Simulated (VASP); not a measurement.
# Se (Pm-3m) in VASP: single point with PBEsol+D3(BJ)

Aim: the single point of Se with PBEsol+D3(BJ).

Program: VASP 6.6.1. These are calculated values, not measurements. Logs are shortened: lines on timing, memory, paths and dates and some standing lists are left out, and cuts for length are marked.

### Step 1. The cell of the first run

The structure is cubic, space group Pm-3m (No. 221). The conventional cell has a = 2.757 Å, b = 2.757 Å, c = 2.757 Å, α = 90.00°, β = 90.00°, γ = 90.00°. Within 3.6 Å of Se (site symmetry m-3m) lie 6 Se at 2.76 Å.

This isn't the form of Se at room conditions, which is trigonal, of chains.

### Step 2. Single point, PBEsol+D3(BJ)

Input file INCAR:

```
  ALGO = Normal
  EDIFF = 1E-6
  ENCUT = 500
  GGA = PS
  GGA_COMPAT = F
  ISIF = 2
  ISMEAR = 0
  IVDW = 12
  LASPH = T
  LCHARG = F
  LREAL = F
  LWAVE = F
  NBANDS = 9
  NELM = 120
  PREC = Accurate
  SIGMA = 0.1
```

Input file KPOINTS:

```
k-points
0
Gamma
  21 21 21
```

Input file POSCAR:

```
Se
1.0
    1.9491679363      1.1253526327      1.5915232988
   -1.9491679363      1.1253526327      1.5915232988
    0.0000000000     -2.2507052655      1.5915232988
Se
1
Direct
    0.0000000000      0.0000000000      0.0000000000
```

Potentials or basis: VASP PAW PBE potentials, release 64 (Se).

Command:

```
$ cat potpaw_PBE.64/Se/POTCAR > POTCAR
$ mpirun -np 1 vasp_std > vasp.out
```

OUTCAR:

```text
EDIFF = 1E-6
   ENCUT = 500
   GGA = PS
   ISIF = 2
   ISMEAR = 0
   IVDW = 12
   LASPH = T
   LREAL = F
   NELM = 120
   PREC = Accurate
 IVDW          = 12

 ion  position               nearest neighbor table
   1  0.000  0.000  0.000-

  LATTYP: Found a trigonal (rhomboedric) cell.
 ALAT       =     2.7565595590
 COS(alpha) =     0.0000143861

  Lattice vectors:

 A1 = (   1.9491679363,   1.1253526327,   1.5915232988)
 A2 = (  -1.9491679363,   1.1253526327,   1.5915232988)
 A3 = (   0.0000000000,  -2.2507052655,   1.5915232988)

Analysis of symmetry for initial positions (statically):
=====================================================================
 Subroutine PRICEL returns:
 Original cell was already a primitive cell.

 Routine SETGRP: Setting up the symmetry group for a
 trigonal (rhombohedral) supercell.

 Subroutine GETGRP returns: Found 12 space group operations
 (whereof 12 operations were pure point group operations)
 out of a pool of 12 trial point group operations.

The static configuration has the point symmetry D_3d.

Analysis of symmetry for dynamics (positions and initial velocities):
=====================================================================
 Subroutine PRICEL returns:
 Original cell was already a primitive cell.

 Routine SETGRP: Setting up the symmetry group for a
 trigonal (rhombohedral) supercell.

 Subroutine GETGRP returns: Found 12 space group operations
 (whereof 12 operations were pure point group operations)
 out of a pool of 12 trial point group operations.

The dynamic configuration has the point symmetry D_3d.

 Subroutine INISYM returns: Found 12 space group operations
 (whereof 12 operations are pure point group operations),
 and found     1 'primitive' translations

----------------------------------------------------------------------------------------

                                     Primitive cell

  volume of cell :      20.9461

  direct lattice vectors                    reciprocal lattice vectors
     1.949167936  1.125352633  1.591523299     0.256519713  0.148101725  0.209442949
    -1.949167936  1.125352633  1.591523299    -0.256519713  0.148101725  0.209442949
     0.000000000 -2.250705266  1.591523299     0.000000000 -0.296203451  0.209442949

  length of vectors
     2.756559559  2.756559559  2.756559559     0.362771048  0.362771048  0.362771048

  position of ions in fractional coordinates (direct lattice)
     0.000000000  0.000000000  0.000000000

  ion indices of the primitive-cell ions
   primitive index   ion index
                 1           1

----------------------------------------------------------------------------------------

 KPOINTS: k-points

Automatic generation of k-mesh.
 Grid dimensions read from file:
 generate k-points for:   21   21   21

 Generating k-lattice:

  Cartesian coordinates                     Fractional coordinates (reciprocal lattice)
     0.012215224  0.007052463  0.009973474     0.047619048  0.000000000  0.000000000
    -0.012215224  0.007052463  0.009973474     0.000000000  0.047619048  0.000000000
     0.000000000 -0.014104926  0.009973474    -0.000000000 -0.000000000  0.047619048

  Length of vectors
     0.017274812  0.017274812  0.017274812

  Shift w.r.t. Gamma in fractional coordinates (k-lattice)
     0.000000000  0.000000000  0.000000000

 Subroutine IBZKPT returns following result:
 ===========================================

 Found    891 irreducible k-points:

 Following reciprocal coordinates:
            Coordinates               Weight
  0.000000  0.000000  0.000000      1.000000
  0.047619 -0.000000  0.000000      6.000000
  0.095238  0.000000  0.000000      6.000000
  0.142857 -0.000000  0.000000      6.000000
  0.190476  0.000000  0.000000      6.000000
  0.238095  0.000000  0.000000      6.000000
[... 16 lines left out ...]
 -0.428571  0.047619  0.000000     12.000000
 -0.380952  0.047619 -0.000000     12.000000
 [... further k-points ...]
   k-points           NKPTS =    891   k-points in BZ     NKDIM =    891   number of bands    NBANDS=      9
   number of dos      NEDOS =    301   number of ions     NIONS =      1
   total plane-waves  NPLWV =   8000
   dimension x,y,z NGX =    20 NGY =   20 NGZ =   20
   dimension x,y,z NGXF=    40 NGYF=   40 NGZF=   40
   ions per type =               1
   NGX,Y,Z   is equivalent  to a cutoff of  12.06, 12.06, 12.06 a.u.
   NGXF,Y,Z  is equivalent  to a cutoff of  24.12, 24.12, 24.12 a.u.
 SYSTEM =  unknown system
   PREC   = accura    normal or accurate (medium, high low for compatibility)
   ISTART =      0    job   : 0-new  1-cont  2-samecut
   ICHARG =      2    charge: 1-file 2-atom 10-const
   ISPIN  =      1    spin polarized calculation?
   LNONCOLLINEAR =      F non collinear calculations
   LSORBIT =      F    spin-orbit coupling
   LASPH  =      T    aspherical Exc in radial PAW
   ENCUT  =  500.0 eV  36.75 Ry    6.06 a.u.   5.03  5.03  5.03*2*pi/ulx,y,z
   NELM   =    120;   NELMIN=  2; NELMDL= -5     # of ELM steps
   EDIFF  = 0.1E-05   stopping-criterion for ELM
   LREAL  =      F    real-space projection
   EDIFFG = 0.1E-04   stopping-criterion for IOM
   NSW    =      0    number of steps for IOM
   IBRION =     -1    ionic relax: 0-MD 1-quasi-New 2-CG
   NFREE  =      0    steps in history (QN), initial steepest desc. (CG)
   ISIF   =      2    stress and relaxation
   ISYM   =      2    0-nonsym 1-usesym 2-fastsym
   POTIM  = 0.5000    time-step for ionic-motion
   TEBEG  =    0.0;   TEEND  =   0.0 temperature during run
   PSTRESS=    0.0 pullay stress
   NELECT =       6.0000    total number of electrons
   NUPDOWN=      -1.0000    fix difference up-down
   EMIN   =  10.00;   EMAX   =-10.00  energy-range for DOS
   EFERMI =   0.00;   METHOD = LEGACY
   ISMEAR =     0;   SIGMA  =   0.10  broadening in eV -4-tet -1-fermi 0-gaus
   EFERMI_NEDOS =   21; number of points for ismear=-14 and -15
   IALGO  =     38    algorithm
   IMIX   =      4    mixing-type and parameters
     AMIX     =   0.40;   BMIX     =  1.00
     AMIX_MAG =   1.60;   BMIX_MAG =  1.00
  volume/ion in A,a.u.               =      20.95       141.35
  Fermi-wavevector in a.u.,A,eV,Ry     =   1.079173  2.039342 15.845550  1.164615
  Thomas-Fermi vector in A             =   2.215131
   LORBIT       =      0    0 simple, 1 ext, 2 COOP (PROOUT), +10 PAW based schemes
   GGA     = PS    functional components
   LHFCALC =     F    Hartree Fock is set to
   AEXX    =    0.0000 exact exchange contribution
   IVDW    =    12    specifies the selected vdW correction
   LEPSILON=     F    determine dielectric tensor
   LRPA    =     F    only Hartree local field effects (RPA)
 non-spin polarized calculation
 Gauss-broadening in eV      SIGMA  =   0.10
  energy-cutoff  :      500.00
  volume of cell :       20.95
 maximum number of plane-waves:       552
   NGX = 11   NGY = 11   NGZ = 11

 number of electron       6.0000001 magnetization

 Free energy of the ion-electron system (eV)
  ---------------------------------------------------
  ext. energy  EPLUGINS =         0.00000000
  ---------------------------------------------------
  free energy    TOTEN  =        -3.75373738 eV

  energy without entropy =       -3.75184958  energy(sigma->0) =       -3.75279348

 E-fermi :   5.5297     XC(G=0): -10.4192

 val. band max:        5.4940636823   @ k =   0.2857   0.1429   0.0952
 cond. band min:       5.5386885849   @ k =  -0.2857   0.1429   0.1429
 fundamental gap:      0.0446249026
 Fermi energy:         5.5297350333

 k-point     1 :       0.0000    0.0000    0.0000
  band No.  band energies     occupation
      1     -11.2312      2.00000
      2       7.0346      0.00000
      3       7.0346      0.00000
      4       7.0347      0.00000
      5      13.1232      0.00000
      6      13.1232      0.00000
      7      13.6039      0.00000
      8      28.5151      0.00000
      9      28.5152      0.00000

 k-point     2 :       0.0476   -0.0000    0.0000
  band No.  band energies     occupation
      1     -11.1956      2.00000
      2       6.6017      0.00000
      3       7.0632      0.00000
      4       7.0633      0.00000
      5      13.1582      0.00000
      6      13.3803      0.00000
      7      13.8914      0.00000
      8      27.6933      0.00000
      9      27.6934      0.00000

 k-point     3 :       0.0952    0.0000    0.0000
  band No.  band energies     occupation
      1     -11.0895      2.00000
      2       5.5822      0.45769
      3       7.1479      0.00000
      4       7.1480      0.00000
      5      13.2622      0.00000
      6      13.5905      0.00000
      7      15.0305      0.00000
      8      26.3704      0.00000
      9      26.3704      0.00000

 k-point     4 :       0.1429   -0.0000    0.0000
  band No.  band energies     occupation
      1     -10.9154      2.00000
      2       4.3452      2.00000
      3       7.2850      0.00000
      4       7.2851      0.00000
      5      13.4331      0.00000
      6      13.8094      0.00000
      7      16.5766      0.00000
      8      25.0333      0.00000
      9      25.0334      0.00000

 k-point     5 :       0.1905    0.0000    0.0000
  band No.  band energies     occupation
      1     -10.6779      2.00000
      2       3.0710      2.00000
      3       7.4679      0.00000
      4       7.4680      0.00000
      5      13.6665      0.00000
      6      14.0986      0.00000
      7      18.2313      0.00000
      8      23.7650      0.00000
      9      23.7651      0.00000

 k-point     6 :       0.2381    0.0000    0.0000
  band No.  band energies     occupation
      1     -10.3848      2.00000
      2       1.8402      2.00000
      3       7.6864      0.00000
      4       7.6865      0.00000
      5      13.9552      0.00000
      6      14.4653      0.00000
      7      19.7410      0.00000
      8      22.5999      0.00000
      9      22.5999      0.00000
[... 169 lines left out ...]
 k-point    21 :       0.4762    0.0476    0.0000
  band No.  band energies     occupation
      1      -8.8561      2.00000
      2      -2.0822      2.00000
      3       8.2919      0.00000
      4       8.6741      0.00000
      5      15.6875      0.00000
      6      17.1487      0.00000
      7      17.8771      0.00000
      8      19.2658      0.00000
      9      19.6912      0.00000

 k-point    22 :      -0.4762    0.0476   -0.0000
  band No.  band energies     occupation
      1      -8.8561      2.00000
      2      -2.0822      2.00000
      3       8.2918      0.00000
      4       8.6741      0.00000
      5      15.6875      0.00000
      6      17.1487      0.00000
      7      17.8773      0.00000
      8      19.2658      0.00000
      9      19.6911      0.00000

 k-point    23 :      -0.4286    0.0476    0.0000
  band No.  band energies     occupation
      1      -9.0227      2.00000
      2      -1.7476      2.00000
      3       8.1931      0.00000
      4       8.5820      0.00000
      5      15.5143      0.00000
      6      16.6785      0.00000
      7      18.2780      0.00000
      8      19.5197      0.00000
      9      20.1281      0.00000

 k-point    24 :      -0.3810    0.0476   -0.0000
  band No.  band energies     occupation
      1      -9.3093      2.00000
      2      -1.1264      2.00000
      3       8.0137      0.00000
      4       8.4138      0.00000
      5      15.2178      0.00000
      6      16.1425      0.00000
      7      18.8245      0.00000
      8      20.0110      0.00000
      9      20.7826      0.00000

 [... further k-points ...]

------------------------ aborting loop because EDIFF is reached ----------------------------------------

 Edisp (eV)   -0.35877

 E8    (eV) :    -0.2262

  FORCE on cell =-STRESS in cart. coord.  units (eV):
  Direction    XX          YY          ZZ          XY          YZ          ZX
  --------------------------------------------------------------------------------------
  -------------------------------------------------------------------------------------
  Total       0.01774     0.01774     0.01770     0.00000    -0.00000     0.00000
  in kB       1.35673     1.35673     1.35408     0.00000    -0.00000     0.00000
  external pressure =        1.36 kB  Pullay stress =        0.00 kB

 VOLUME and BASIS-vectors are now :
 -----------------------------------------------------------------------------
  energy-cutoff  :      500.00
  volume of cell :       20.95
      direct lattice vectors                 reciprocal lattice vectors
     1.949167936  1.125352633  1.591523299     0.256519713  0.148101725  0.209442949
    -1.949167936  1.125352633  1.591523299    -0.256519713  0.148101725  0.209442949
     0.000000000 -2.250705266  1.591523299     0.000000000 -0.296203451  0.209442949

 POSITION                                       TOTAL-FORCE (eV/Angst)
 -----------------------------------------------------------------------------------
      0.00000      0.00000      0.00000         0.000000      0.000000      0.000000
 -----------------------------------------------------------------------------------
    total drift:                               -0.000000     -0.000000      0.000000

  FREE ENERGIE OF THE ION-ELECTRON SYSTEM (eV)
  ---------------------------------------------------
  free  energy   TOTEN  =        -4.1125051124 eV

  energy  without entropy=       -4.1106173170  energy(sigma->0) =       -4.11156121
```

Run time: 88 s. Hardware: 1 thread of Intel Xeon 8481C, shared host; peak memory 0.26 GiB.

What came out:

```yaml
Free_energy: -4.1125 eV
Pressure: 0.1 GPa
Band_gap_on_the_k_mesh: zero (bands 3 and 4 overlap by 6.72 eV)
Dispersion_energy_per_atom: -0.359 eV
```

Caveat: the PAW data sets were made with another functional, which shifts forces and pressure a little.

The gap in the log of VASP goes by the Fermi energy; the results here count the filled bands.